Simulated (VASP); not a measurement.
# CdTeH2 in VASP: notebook, part 2 of 2

VASP 6.6.1. Earlier steps stand in the parts before.

## (3) Single point, PBE+D3(BJ)

The input, INCAR:

```
  PREC = Accurate
  ENCUT = 400
  EDIFF = 1E-6
  ISMEAR = 0
  SIGMA = 0.05
  LREAL = F
  LASPH = T
  NELM = 120
  ALGO = Normal
  ISIF = 2
  LWAVE = F
  LCHARG = F
  LDIPOL = T
  IDIPOL = 3
  DIPOL = 0.5 0.5 0.267
  GGA = PE
  IVDW = 12
  NBANDS = 18
  GGA_COMPAT = F
  NELMDL = -8
```

The input, KPOINTS:

```
regular mesh
0
Gamma
  6 6 1
```

The input, POSCAR:

```
CdTeH2
1.0
    4.6795477151      0.0000000000      0.0000000000
   -2.3397738575      4.0526071995      0.0000000000
    0.0000000000      0.0000000000     18.5299487853
Cd Te H
1 1 2
Direct
    0.3333333333      0.6666666667      0.2444663414
    0.6666666667      0.3333333333      0.2158667596
   -0.0728543344      0.0728543344      0.3032900334
    0.0728543344     -0.0728543344      0.3032900334
```

Potentials or basis: VASP PAW PBE potentials, release 64 (Cd, Te, H).

The run is started by

```bash
> cat potpaw_PBE.64/Cd/POTCAR potpaw_PBE.64/Te/POTCAR potpaw_PBE.64/H/POTCAR > POTCAR
> mpirun -np 1 vasp_std > vasp.out
```

OUTCAR:

```text
PREC = Accurate
   ENCUT = 400
   EDIFF = 1E-6
   ISMEAR = 0
   LREAL = F
   LASPH = T
   NELM = 120
   ISIF = 2
   GGA = PE
   IVDW = 12
   NELMDL = -8
 IVDW          = 12

 ion  position               nearest neighbor table
   1  0.333  0.667  0.244-   2 2.75   2 2.75   2 2.75
   2  0.667  0.333  0.216-   1 2.75   1 2.75   1 2.75
   3  0.927  0.073  0.303-
   4  0.073  0.927  0.303-

  LATTYP: Found a hexagonal cell.
 ALAT       =     4.6795477151
[... 467 lines left out ...]
  FORCE on cell =-STRESS in cart. coord.  units (eV):
  Direction    XX          YY          ZZ          XY          YZ          ZX
  --------------------------------------------------------------------------------------
  -------------------------------------------------------------------------------------
  Total      -2.70763    -0.00646     0.28349     2.33928     0.16613    -0.28775
  in kB     -12.34489    -0.02945     1.29254    10.66548     0.75745    -1.31194
  external pressure =       -3.69 kB  Pullay stress =        0.00 kB

 VOLUME and BASIS-vectors are now :
 -----------------------------------------------------------------------------
  energy-cutoff  :      400.00
  volume of cell :      351.41
      direct lattice vectors                 reciprocal lattice vectors
     4.679547715  0.000000000  0.000000000     0.213695866  0.123377366  0.000000000
    -2.339773857  4.052607199  0.000000000     0.000000000  0.246754731  0.000000000
     0.000000000  0.000000000 18.529948785     0.000000000  0.000000000  0.053966690

 POSITION                                       TOTAL-FORCE (eV/Angst)
 -----------------------------------------------------------------------------------
     -0.00000      2.70174      4.52995         0.024049     -0.013885     -0.113813
      2.33977      1.35087      4.00000         0.161504     -0.093244     -0.236257
      4.16816      0.29525      5.61995         3.133292     -1.809007      0.136618
     -1.82839      3.75736      5.61995        -3.318845      1.916136      0.213452
 -----------------------------------------------------------------------------------
    total drift:                               -0.000009      0.000005     -0.000804

  FREE ENERGIE OF THE ION-ELECTRON SYSTEM (eV)
  ---------------------------------------------------
  free  energy   TOTEN  =        -9.9046381339 eV

  energy  without entropy=       -9.9046381339  energy(sigma->0) =       -9.90463813

 vacuum level on the upper side and lower side of the slab         1.241         1.646
```

OSZICAR:

```text
N       E                     dE             d eps       ncg     rms          rms(c)
DAV:   1     0.127527223382E+03    0.12753E+03   -0.54364E+03   468   0.622E+02
DAV:   2     0.133669563023E+00   -0.12739E+03   -0.12252E+03   572   0.165E+02
DAV:   3    -0.984277977039E+01   -0.99764E+01   -0.99406E+01   546   0.602E+01
[... 16 lines left out ...]
DAV:  20    -0.940403309081E+01   -0.94510E-05   -0.53627E-07   422   0.264E-03    0.871E-04
DAV:  21    -0.940404974168E+01   -0.16651E-04   -0.68282E-07   434   0.247E-03    0.511E-04
DAV:  22    -0.940405319827E+01   -0.34566E-05   -0.10126E-07   408   0.122E-03    0.472E-04
DAV:  23    -0.940405606056E+01   -0.28623E-05   -0.12340E-07   404   0.111E-03    0.219E-04
DAV:  24    -0.940405647383E+01   -0.41326E-06   -0.55706E-09   428   0.322E-04
   1 F= -.99046381E+01 E0= -.99046381E+01  d E =-.164748E-14
```

Run time: 84 s. Hardware: 1 thread of Intel Xeon Platinum 8488C (Sapphire Rapids), shared host; peak memory 0.38 GiB.

What came out:

* Free energy: -9.9046 eV
* Largest force: 3.838 eV/Å
* Band gap on the k mesh: 1.75 eV (least direct gap 1.79 eV)
* Dispersion energy per atom: -0.125 eV

Forces in eV/Å, atoms in the order of the input:
```
Cd   0.024 -0.014 -0.114
Te   0.162 -0.093 -0.236
H    3.133 -1.809  0.137
H   -3.319  1.916  0.213
```

Levels at points of the mesh, in eV from the valence-band top:
| k point | band 6 | band 7 | band 8 | band 9 | band 10 | band 11 | band 12 | band 13 | band 14 | band 15 |
| --- | --- | --- | --- | --- | --- | --- | --- | --- | --- | --- |
| (0.00, 0.00, 0.00) | -7.65 | -4.34 | -0.19 | -0.12 | -0.04 | 1.75 | 2.77 | 4.38 | 4.97 | 5.28 |
| (0.50, 0.00, 0.00) | -7.51 | -4.91 | -2.45 | -1.52 | -0.38 | 2.17 | 4.28 | 4.99 | 6.48 | 6.80 |
| (0.50, 0.50, 0.00) | -7.55 | -4.73 | -2.72 | -1.25 | -0.68 | 1.94 | 4.30 | 5.88 | 6.81 | 7.16 |

Caveat: spin-orbit coupling is left out, which moves the levels of the heavy elements.

## (4) Single point, PBE+D3(BJ)

The input, INCAR:

```
SYSTEM = CdTeH2
PREC = Accurate
ENCUT = 400
EDIFF = 1E-6
ISMEAR = 0
SIGMA = 0.05
LREAL = .FALSE.
LASPH = .TRUE.
NELM = 120
ALGO = Normal
ISIF = 2
LWAVE = .FALSE.
LCHARG = .FALSE.
LDIPOL = .TRUE.
IDIPOL = 3
DIPOL = 0.5 0.5 0.284
GGA = PE
IVDW = 12
NBANDS = 18
GGA_COMPAT = .FALSE.
NELMDL = -8
```

The input, KPOINTS:

```
regular mesh
0
G
  6 6 1
  0 0 0
```

POSCAR, as its differences from that of step 3:

```diff
@@ -10,3 +10,3 @@
     0.6666666667      0.3333333333      0.2158667596
-   -0.0728543344      0.0728543344      0.3032900334
-    0.0728543344     -0.0728543344      0.3032900334
+   -0.0728543344      0.0728543344      0.3378287149
+    0.0728543344     -0.0728543344      0.3378287149
```

The run is started by

```bash
> cat potpaw_PBE.64/Cd/POTCAR potpaw_PBE.64/Te/POTCAR potpaw_PBE.64/H/POTCAR > POTCAR
> mpirun -np 1 vasp_std > vasp.out
```

Run time: 81 s. Hardware: 1 thread of Intel Xeon Platinum 8488C (Sapphire Rapids), shared host; peak memory 0.38 GiB.

It converged, with:

```yaml
Free_energy: -10.0277 eV
Largest_force: 4.246 eV/Å
Band_gap_on_the_k_mesh: 1.47 eV
Dispersion_energy_per_atom: -0.118 eV
```

Forces on the atoms (eV/Å):
```
Cd   0.002 -0.001  0.011
Te   0.098 -0.057 -0.079
H    3.577 -2.065  0.012
H   -3.677  2.123  0.056
```

Levels at points of the mesh, in eV from the valence-band top:
| k point | band 6 | band 7 | band 8 | band 9 | band 10 | band 11 | band 12 | band 13 | band 14 | band 15 |
| --- | --- | --- | --- | --- | --- | --- | --- | --- | --- | --- |
| (0.00, 0.00, 0.00) | -7.58 | -4.15 | -0.46 | -0.01 | 0.00 | 1.47 | 3.58 | 4.89 | 5.24 | 5.33 |
| (0.50, 0.00, 0.00) | -7.34 | -4.35 | -2.89 | -1.19 | -0.38 | 2.26 | 3.71 | 4.68 | 6.42 | 6.90 |
| (0.50, 0.50, 0.00) | -7.35 | -4.21 | -3.01 | -1.10 | -0.57 | 1.95 | 3.62 | 5.20 | 6.91 | 7.21 |

Caveat: spin-orbit coupling is left out, which moves the levels of the heavy elements.

## (5) Single point, PBE+D3(BJ)

The input, INCAR:

```
SYSTEM = CdTeH2
PREC = Accurate ; ENCUT = 400
EDIFF = 1E-6 ; ISMEAR = 0
SIGMA = 0.05 ; LREAL = .FALSE.
LASPH = .TRUE. ; NELM = 120
ALGO = Normal ; ISIF = 2
LWAVE = .FALSE. ; LCHARG = .FALSE.
LDIPOL = .TRUE. ; IDIPOL = 3
DIPOL = 0.5 0.5 0.307 ; GGA = PE
IVDW = 12 ; NBANDS = 18
GGA_COMPAT = .FALSE. ; NELMDL = -8
```

The input, KPOINTS:

```
Automatic mesh
0
G
  6 6 1
  0 0 0
```

POSCAR, as its differences from that of step 4:

```diff
@@ -10,3 +10,3 @@
     0.6666666667      0.3333333333      0.2158667596
-   -0.0728543344      0.0728543344      0.3378287149
-    0.0728543344     -0.0728543344      0.3378287149
+   -0.0728543344      0.0728543344      0.3847797351
+    0.0728543344     -0.0728543344      0.3847797351
```

The run is started by

```bash
> cat potpaw_PBE.64/Cd/POTCAR potpaw_PBE.64/Te/POTCAR potpaw_PBE.64/H/POTCAR > POTCAR
> mpirun -np 1 vasp_std > vasp.out
```

Run time: 95 s. Hardware: 1 thread of Intel Xeon Platinum 8488C (Sapphire Rapids), shared host; peak memory 0.38 GiB.

The run converged. Its results:

* Free energy: -10.0174 eV
* Largest force: 4.571 eV/Å
* Band gap on the k mesh: 1.32 eV
* Dispersion energy per atom: -0.103 eV

Forces on the atoms (eV/Å):
```
Cd   0.005 -0.003  0.041
Te   0.031 -0.018  0.013
H    3.923 -2.265 -0.035
H   -3.959  2.286 -0.019
```

Levels at points of the mesh, in eV from the valence-band top:
```csv
k point,band 6,band 7,band 8,band 9,band 10,band 11,band 12,band 13,band 14,band 15
"(0.00, 0.00, 0.00)",-7.59,-4.02,-1.09,0.00,0.00,1.32,4.14,4.88,5.14,5.35
"(0.50, 0.00, 0.00)",-7.32,-3.97,-3.42,-1.09,-0.37,2.36,3.33,4.10,6.16,6.88
"(0.50, 0.50, 0.00)",-7.32,-3.89,-3.43,-1.09,-0.43,2.01,3.10,4.18,6.90,7.15
```

Caveat: spin-orbit coupling is left out, which moves the levels of the heavy elements.

## (6) Single point, PBE+D3(BJ)

The input, INCAR:

```
ALGO = Normal ; DIPOL = 0.5 0.5 0.334
EDIFF = 1E-6 ; ENCUT = 400
GGA = PE ; GGA_COMPAT = False
IDIPOL = 3 ; ISIF = 2
ISMEAR = 0 ; IVDW = 12
LASPH = True ; LCHARG = True
LDIPOL = True ; LELF = True
LREAL = False ; LVACPOTAV = True
LVHAR = True ; LWAVE = False
NBANDS = 18 ; NELM = 120
NELMDL = -8 ; PREC = Accurate
SIGMA = 0.05
```

The input, KPOINTS:

```
k-points
0
Gamma
  6 6 1
```

POSCAR, as its differences from that of step 5:

```diff
@@ -10,3 +10,3 @@
     0.6666666667      0.3333333333      0.2158667596
-   -0.0728543344      0.0728543344      0.3847797351
-    0.0728543344     -0.0728543344      0.3847797351
+   -0.0728543344      0.0728543344      0.4387464250
+    0.0728543344     -0.0728543344      0.4387464250
```

Potentials or basis: VASP PAW PBE potentials, release 64 (Cd, Te, H).

The run is started by

```bash
> cat potpaw_PBE.64/Cd/POTCAR potpaw_PBE.64/Te/POTCAR potpaw_PBE.64/H/POTCAR > POTCAR
> mpirun -np 1 vasp_std > vasp.out
```

OUTCAR:

```text
EDIFF = 1E-6
   ENCUT = 400
   GGA = PE
   ISIF = 2
   ISMEAR = 0
   IVDW = 12
   LASPH = True
   LREAL = False
   NELM = 120
   NELMDL = -8
   PREC = Accurate
 IVDW          = 12

 ion  position               nearest neighbor table
   1  0.333  0.667  0.244-   2 2.75   2 2.75   2 2.75
   2  0.667  0.333  0.216-   1 2.75   1 2.75   1 2.75
   3  0.927  0.073  0.439-
   4  0.073  0.927  0.439-

  LATTYP: Found a hexagonal cell.
 ALAT       =     4.6795477151
 C/A-ratio  =     3.9597734468

  Lattice vectors:

 A1 = (   4.6795477151,   0.0000000000,   0.0000000000)
 A2 = (  -2.3397738575,   4.0526071995,   0.0000000000)
 A3 = (   0.0000000000,   0.0000000000,  18.5299487853)

Analysis of symmetry for initial positions (statically):
=====================================================================
 Subroutine PRICEL returns:
 Original cell was already a primitive cell.

 Routine SETGRP: Setting up the symmetry group for a
 hexagonal supercell.

 Subroutine GETGRP returns: Found  2 space group operations
 (whereof  2 operations were pure point group operations)
 out of a pool of 24 trial point group operations.

The static configuration has the point symmetry C_1h.

Analysis of symmetry for dynamics (positions and initial velocities):
=====================================================================
 Subroutine PRICEL returns:
 Original cell was already a primitive cell.

 Routine SETGRP: Setting up the symmetry group for a
 hexagonal supercell.

 Subroutine GETGRP returns: Found  2 space group operations
 (whereof  2 operations were pure point group operations)
 out of a pool of 24 trial point group operations.

The dynamic configuration has the point symmetry C_1h.

 Subroutine INISYM returns: Found  2 space group operations
 (whereof  2 operations are pure point group operations),
 and found     1 'primitive' translations

----------------------------------------------------------------------------------------

                                     Primitive cell

  volume of cell :     351.4088

  direct lattice vectors                    reciprocal lattice vectors
     4.679547715  0.000000000  0.000000000     0.213695866  0.123377366  0.000000000
    -2.339773857  4.052607199  0.000000000     0.000000000  0.246754731  0.000000000
     0.000000000  0.000000000 18.529948785     0.000000000  0.000000000  0.053966690

  length of vectors
     4.679547715  4.679547715 18.529948785     0.246754731  0.246754731  0.053966690

  position of ions in fractional coordinates (direct lattice)
     0.333333333  0.666666667  0.244466341
     0.666666667  0.333333333  0.215866760
     0.927145666  0.072854334  0.438746425
     0.072854334  0.927145666  0.438746425

  ion indices of the primitive-cell ions
   primitive index   ion index
                 1           1
                 2           2
                 3           3
                 4           4

----------------------------------------------------------------------------------------

 KPOINTS: k-points

[... 29 lines left out ...]
  0.500000  0.000000  0.000000      2.000000
  0.500000  0.500000  0.000000      1.000000
  0.166667  0.166667  0.000000      2.000000
 -0.166667  0.333333  0.000000      4.000000
  0.333333  0.166667  0.000000      4.000000
 -0.166667  0.500000  0.000000      4.000000
  0.500000  0.333333  0.000000      4.000000
  0.333333  0.333333  0.000000      2.000000
   k-points           NKPTS =     13   k-points in BZ     NKDIM =     13   number of bands    NBANDS=     18
   number of dos      NEDOS =    301   number of ions     NIONS =      4
   total plane-waves  NPLWV = 129024
   dimension x,y,z NGX =    32 NGY =   32 NGZ =  126
   dimension x,y,z NGXF=    64 NGYF=   64 NGZF=  252
   ions per type =               1   1   2
   NGX,Y,Z   is equivalent  to a cutoff of  11.37, 11.37, 11.30 a.u.
   NGXF,Y,Z  is equivalent  to a cutoff of  22.74, 22.74, 22.61 a.u.
 SYSTEM =  unknown system
   PREC   = accura    normal or accurate (medium, high low for compatibility)
   ISTART =      0    job   : 0-new  1-cont  2-samecut
   ICHARG =      2    charge: 1-file 2-atom 10-const
   ISPIN  =      1    spin polarized calculation?
   LNONCOLLINEAR =      F non collinear calculations
   LSORBIT =      F    spin-orbit coupling
   LASPH  =      T    aspherical Exc in radial PAW
   ENCUT  =  400.0 eV  29.40 Ry    5.42 a.u.   7.63  7.63 30.22*2*pi/ulx,y,z
   NELM   =    120;   NELMIN=  2; NELMDL= -8     # of ELM steps
   EDIFF  = 0.1E-05   stopping-criterion for ELM
   LREAL  =      F    real-space projection
   EDIFFG = 0.1E-04   stopping-criterion for IOM
   NSW    =      0    number of steps for IOM
   IBRION =     -1    ionic relax: 0-MD 1-quasi-New 2-CG
   NFREE  =      0    steps in history (QN), initial steepest desc. (CG)
   ISIF   =      2    stress and relaxation
   ISYM   =      2    0-nonsym 1-usesym 2-fastsym
   POTIM  = 0.5000    time-step for ionic-motion
   TEBEG  =    0.0;   TEEND  =   0.0 temperature during run
   PSTRESS=    0.0 pullay stress
   NELECT =      20.0000    total number of electrons
   NUPDOWN=      -1.0000    fix difference up-down
   EMIN   =  10.00;   EMAX   =-10.00  energy-range for DOS
   EFERMI =   0.00;   METHOD = LEGACY
   ISMEAR =     0;   SIGMA  =   0.05  broadening in eV -4-tet -1-fermi 0-gaus
   EFERMI_NEDOS =   21; number of points for ismear=-14 and -15
   IALGO  =     38    algorithm
   IMIX   =      4    mixing-type and parameters
     AMIX     =   0.40;   BMIX     =  1.00
     AMIX_MAG =   1.60;   BMIX_MAG =  1.00
  volume/ion in A,a.u.               =      87.85       592.86
  Fermi-wavevector in a.u.,A,eV,Ry     =   0.629720  1.189998  5.395348  0.396547
  Thomas-Fermi vector in A             =   1.692106
   LORBIT       =      0    0 simple, 1 ext, 2 COOP (PROOUT), +10 PAW based schemes
   GGA     = PE    functional components
   LHFCALC =     F    Hartree Fock is set to
   AEXX    =    0.0000 exact exchange contribution
   IVDW    =    12    specifies the selected vdW correction
   LEPSILON=     F    determine dielectric tensor
   LRPA    =     F    only Hartree local field effects (RPA)
 non-spin polarized calculation
 Gauss-broadening in eV      SIGMA  =   0.05
  energy-cutoff  :      400.00
  volume of cell :      351.41
 maximum number of plane-waves:      6399
 NGX is ok and might be reduce to    32
   NGX = 15   NGY = 15   NGZ = 61

 dipolmoment           0.000000      0.000000      0.000015 electrons x Angstroem

 number of electron      20.0000007 magnetization

 dipolmoment           0.000000      0.000000     -0.072115 electrons x Angstroem

 Free energy of the ion-electron system (eV)
  ---------------------------------------------------
  ext. energy  EPLUGINS =         0.00000000
  ---------------------------------------------------
  free energy    TOTEN  =        -9.60258386 eV

  energy without entropy =       -9.60258386  energy(sigma->0) =       -9.60258386

 E-fermi :  -3.5245     XC(G=0):  -2.8450

 val. band max:       -3.7851340594   @ k =   0.0000   0.0000   0.0000
 cond. band min:      -2.5015472987   @ k =   0.0000   0.0000   0.0000
 fundamental gap:      1.2835867607
 Fermi energy:        -3.5245380982

 k-point     1 :       0.0000    0.0000    0.0000
  band No.  band energies     occupation
      1     -14.1501      2.00000
      2     -11.8035      2.00000
      3     -11.8032      2.00000
      4     -11.5412      2.00000
      5     -11.5408      2.00000
      6     -11.3736      2.00000
[... 250 lines left out ...]
      5     -11.5534      2.00000
      6     -11.0060      2.00000
[... 10 lines left out ...]
     17       3.4129      0.00000
     18       3.9171      0.00000

------------------------ aborting loop because EDIFF is reached ----------------------------------------

 Edisp (eV)   -0.36063

 E8    (eV) :    -0.1580

  FORCE on cell =-STRESS in cart. coord.  units (eV):
  Direction    XX          YY          ZZ          XY          YZ          ZX
  --------------------------------------------------------------------------------------
  -------------------------------------------------------------------------------------
  Total      -4.35209    -1.60033    -0.38227     2.38309     0.01731    -0.02998
  in kB     -19.84246    -7.29636    -1.74287    10.86524     0.07893    -0.13671
  external pressure =       -9.63 kB  Pullay stress =        0.00 kB

 VOLUME and BASIS-vectors are now :
 -----------------------------------------------------------------------------
  energy-cutoff  :      400.00
  volume of cell :      351.41
      direct lattice vectors                 reciprocal lattice vectors
     4.679547715  0.000000000  0.000000000     0.213695866  0.123377366  0.000000000
    -2.339773857  4.052607199  0.000000000     0.000000000  0.246754731  0.000000000
     0.000000000  0.000000000 18.529948785     0.000000000  0.000000000  0.053966690

 POSITION                                       TOTAL-FORCE (eV/Angst)
 -----------------------------------------------------------------------------------
     -0.00000      2.70174      4.52995         0.001844     -0.001065      0.035726
      2.33977      1.35087      4.00000         0.005634     -0.003253      0.007824
      4.16816      0.29525      8.12995         4.023620     -2.323038     -0.023501
     -1.82839      3.75736      8.12995        -4.031098      2.327355     -0.020049
 -----------------------------------------------------------------------------------
    total drift:                               -0.000022      0.000013     -0.000547

  FREE ENERGIE OF THE ION-ELECTRON SYSTEM (eV)
  ---------------------------------------------------
  free  energy   TOTEN  =        -9.9632138556 eV

  energy  without entropy=       -9.9632138556  energy(sigma->0) =       -9.96321386

 vacuum level on the upper side and lower side of the slab         1.283         1.971
```

Wall time 94 s (1 thread of Intel Xeon Platinum 8488C (Sapphire Rapids), shared host); peak memory 0.38 GiB.

Results:

* Free energy: -9.9632 eV
* Largest force: 4.655 eV/Å
* Band gap on the k mesh: 1.28 eV
* Dispersion energy per atom: -0.090 eV

Forces in eV/Å, atoms in the order of the input:
```
Cd   0.002 -0.001  0.036
Te   0.006 -0.003  0.008
H    4.024 -2.323 -0.024
H   -4.031  2.327 -0.020
```

Caveat: spin-orbit coupling is left out, which moves the levels of the heavy elements.

## (7) Summary

```tsv
cell	gap on the mesh (eV)	largest force (eV/Å)
as given, atomic positions A	1.26	3.69
as given, atomic positions B	1.75	3.84
as given, atomic positions C	1.47	4.25
as given, atomic positions D	1.32	4.57
as given, atomic positions E	1.28	4.65
```

Alike in all rows: task single point; level PBE+D3(BJ); potentials or basis VASP PAW PBE potentials, release 64 (Cd, Te, H); no spin polarisation; k mesh 6 × 6 × 1; cutoff (eV) 400; smearing gaussian 0.05 eV.

Caveats: spin-orbit coupling is left out, which moves the levels of the heavy elements.

Total energies depend on the potentials used, so only differences within one code and one set of settings carry meaning.
